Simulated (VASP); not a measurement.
A run of VASP 6.6.1:

The input INCAR:

```
  PREC = Accurate
  ENCUT = 400
  EDIFF = 1E-6
  ISMEAR = 0
  SIGMA = 0.1
  LREAL = F
  LASPH = T
  NELM = 120
  ALGO = Normal
  ISIF = 2
  LWAVE = F
  LCHARG = F
  LDIPOL = T
  IDIPOL = 3
  DIPOL = 0.5 0.5 0.500
  GGA = PE
  IVDW = 12
  NBANDS = 20
  GGA_COMPAT = F
  NELMDL = -8
```

File KPOINTS:

```
regular mesh
0
Gamma
  15 15 1
```

The input POSCAR:

```
NbTeS
1.0
    3.3940000000      0.0000000000      0.0000000000
   -1.6970000000      2.9392902205      0.0000000000
    0.0000000000      0.0000000000     32.0000000000
Nb S Te
1 1 1
Direct
    0.0000000000      0.0000000000      0.5061448780
    0.3333333333      0.6666666667      0.5527900687
    0.6666666667      0.3333333333      0.4415088187
```

Potentials or basis: VASP PAW PBE potentials, release 64 (Nb_sv, S, Te).

Command:

```bash
$ cat potpaw_PBE.64/Nb_sv/POTCAR potpaw_PBE.64/S/POTCAR potpaw_PBE.64/Te/POTCAR > POTCAR
$ mpirun -np 1 vasp_std > vasp.out
```

Hardware: 1 thread of Intel Xeon 8481C (shared host).

**Question.** How long does it take, and how much memory?

**Answer.** Run time: 4.4 min on 1 thread of Intel Xeon 8481C, on a shared host, peak memory 0.42 GiB. Counts: scf iterations 27, k points 27.
